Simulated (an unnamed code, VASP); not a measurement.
## La2Hf2O in VASP and in the unnamed code

```
La Hf O
1.0
     3.98992    0.00000    0.00000
    -1.99496    3.45537    0.00000
     0.00000    0.00000    7.09110
La Hf O
2 2 1
Cartesian
  0.0000 2.3036 2.0564
  1.9950 1.1518 5.0347
  0.0000 2.3036 4.3965
  1.9950 1.1518 2.6946
  0.0000 0.0000 0.0000
```

Change from the starting cell: species swapped into the Ho2SeO2 type (P-3m1, No. 164).

Alike in both runs: task relaxation of cell and atoms; functional PBE; k mesh 6 × 6 × 4; occupations gaussian, width 0.1 eV; no spin polarisation.

|  | VASP | unnamed code |
| --- | --- | --- |
| version | VASP 6.6.1 | unnamed code |
| potentials or method | VASP PAW PBE potentials, release 64 (La, Hf_pv, O), cutoff 600 eV | scalar-relativistic, plane waves, PAW |
| valence electrons in the cell | 48 | 80 |

|  | VASP | unnamed code | unnamed code less VASP |
| --- | --- | --- | --- |
| gap on the k mesh at the Fermi level, each at its own relaxed structure (eV) | none | none | - |
| relaxed volume (Å³/atom) | 23.47 | 24.05 | +0.574 |
| relaxed cell length with the largest relative difference (Å) | 10.800 | 11.373 | +0.5727 |

A gap of «none» marks a metal or a gap that the smearing closes. One of these differences is far larger than is usual between the two programs; its cause wasn't traced. VASP's potentials hold 48 valence electrons a cell and the unnamed code's 80, so a difference there can come from the potentials and not from the codes.

Neither program's run includes spin-orbit coupling. Noted on VASP's run: the volume moved by over 15 %.

Time and hardware:

- unnamed code: 219 s of wall time on 1 thread of an Intel Xeon at 2.6 GHz (Ice Lake), started by `dft run input.yaml --threads 1 --pin off --max-ram 2560MiB --backend cpu --events-out ev --progress --plain --runs-dir out`.

Each time is that of a single run on a shared host, so it is rough. The unnamed code's time covers its whole relaxation, of 25 steps. The unnamed code was a development build.
